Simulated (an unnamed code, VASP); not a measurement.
# One calculation of SiTe, two programs

```xyz
2
Lattice="3.7143 0.0000 0.0000 -1.8572 3.2167 0.0000 0.0000 0.0000 4.9764" Properties=species:S:1:pos:R:3 pbc="T T T"
Si    0.0000    0.0000    2.4882
Te    0.0000    0.0000    0.0000
```

Alike in both runs: task relaxation of cell and atoms; functional LDA; k mesh 8 × 8 × 6; occupations fermi-dirac, width 0.05 eV; no spin polarisation.

```csv
,VASP,unnamed code
version,VASP 6.6.1,unnamed code
potentials or method,"VASP PAW LDA potentials, release 64 (Si, Te)",unnamed-code PAW
plane-wave cutoff (eV),600,420
valence electrons in the cell,10,20
```

The unnamed code gave:

```
gap on the k mesh at the Fermi level, each at its own relaxed structure (eV) : none
relaxed volume (Å³/atom)                                                     : 23.01
relaxed length of the cell vector where the two differ most in proportion (Å)              : 5.464
```

Problem. Estimate VASP's values.

Solution. gap on the k mesh at the Fermi level, each at its own relaxed structure (eV): none; relaxed volume (Å³/atom): 23.00; relaxed length of the cell vector where the two differ most in proportion (Å): 5.466.

LDA's correlation is that of Perdew and Zunger in VASP and of Perdew and Wang (1992) in the unnamed code. A gap of «none» marks a metal or a gap that the smearing closes. VASP's potentials hold 10 valence electrons a cell and the unnamed code's 20, so a difference there can come from the potentials and not from the codes.

Neither program's run includes spin-orbit coupling. Noted on VASP's run: the volume moved by over 15 %. Noted on the unnamed code's run: the volume moved by over 15 %; the plane-wave basis is chosen anew once the cell has moved, so the energies of steps on either side of that aren't comparable.

Cost of the runs:

- unnamed code: 17 s of wall time on 2 threads of an Intel Xeon at 2.5 GHz (Skylake/Cascade Lake), started by `dft run input.yaml --threads 2 --pin off --max-ram 5632MiB --backend cpu --events-out ev --progress --plain --runs-dir out`.

Each run was timed once on a host shared with other jobs, which can slow it. The unnamed code's time covers its whole relaxation, of 8 steps. The unnamed code was a development build. These times show the scale of the cost.
